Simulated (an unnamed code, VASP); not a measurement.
**B26P27C: VASP beside the unnamed code**

```
C B P
1.0
     0.00000    6.80700    6.80700
     6.80700    0.00000    6.80700
     6.80700    6.80700    0.00000
C B P
1 26 27
Direct
  0.00000 0.00000 0.00000
  0.00000 0.00000 0.33333
  0.00000 0.00000 0.66667
  0.00000 0.33333 0.00000
  0.00000 0.33333 0.33333
  0.00000 0.33333 0.66667
  0.00000 0.66667 0.00000
  0.00000 0.66667 0.33333
  0.00000 0.66667 0.66667
  0.33333 0.00000 0.00000
  0.33333 0.00000 0.33333
  0.33333 0.00000 0.66667
  0.33333 0.33333 0.00000
  0.33333 0.33333 0.33333
  0.33333 0.33333 0.66667
  0.33333 0.66667 0.00000
  0.33333 0.66667 0.33333
  0.33333 0.66667 0.66667
  0.66667 0.00000 0.00000
  0.66667 0.00000 0.33333
  0.66667 0.00000 0.66667
  0.66667 0.33333 0.00000
  0.66667 0.33333 0.33333
  0.66667 0.33333 0.66667
  0.66667 0.66667 0.00000
  0.66667 0.66667 0.33333
  0.66667 0.66667 0.66667
  0.08333 0.08333 0.08333
  0.08333 0.08333 0.41667
  0.08333 0.08333 0.75000
  0.08333 0.41667 0.08333
  0.08333 0.41667 0.41667
  0.08333 0.41667 0.75000
  0.08333 0.75000 0.08333
  0.08333 0.75000 0.41667
  0.08333 0.75000 0.75000
  0.41667 0.08333 0.08333
  0.41667 0.08333 0.41667
  0.41667 0.08333 0.75000
  0.41667 0.41667 0.08333
  0.41667 0.41667 0.41667
  0.41667 0.41667 0.75000
  0.41667 0.75000 0.08333
  0.41667 0.75000 0.41667
  0.41667 0.75000 0.75000
  0.75000 0.08333 0.08333
  0.75000 0.08333 0.41667
  0.75000 0.08333 0.75000
  0.75000 0.41667 0.08333
  0.75000 0.41667 0.41667
  0.75000 0.41667 0.75000
  0.75000 0.75000 0.08333
  0.75000 0.75000 0.41667
  0.75000 0.75000 0.75000
```

Alike in both runs: task electric field gradients; functional PBE; k mesh 3 × 3 × 3; occupations fermi-dirac, width 0.01 eV; collinear spin.

```csv
,VASP,unnamed code
version,VASP 6.6.1,unnamed code
potentials or method,"VASP PAW PBE potentials, release 64 (C, B, P)","plane-wave PAW, scalar-relativistic"
plane-wave cutoff (eV),520,420
valence electrons in the cell,217,217
```

VASP gave:

| Quantity | Value |
| --- | --- |
| pressure (GPa) | -0.2 |
| rms of the force components (eV/Å) | 0.109 |
| net moment per atom (μB) | 0.00 |
| size of Vzz on the site where it differs most (V/Å²) | 2.7 |

Task: What did the unnamed code give for the same quantities?

Result: Pressure (GPa): 0.0; rms of the force components (eV/Å): 0.108; net moment per atom (μB): 0.00; size of Vzz on the site where it differs most (V/Å²): 2.8.

Atom by atom the forces differ by 0.002 eV/Å (rms over components).

Time and hardware:

- unnamed code: 74 s of wall time on 4 threads of an Arm Neoverse V2, started by `dft run input.yaml --threads 4 --pin off --max-ram 8192MiB --backend cpu --events-out ev --progress --plain --runs-dir out`.

Each time is that of a single run on a shared host, so it is rough. A time includes anything else that the run computed. The unnamed code was a development build. These times show the scale of the cost.
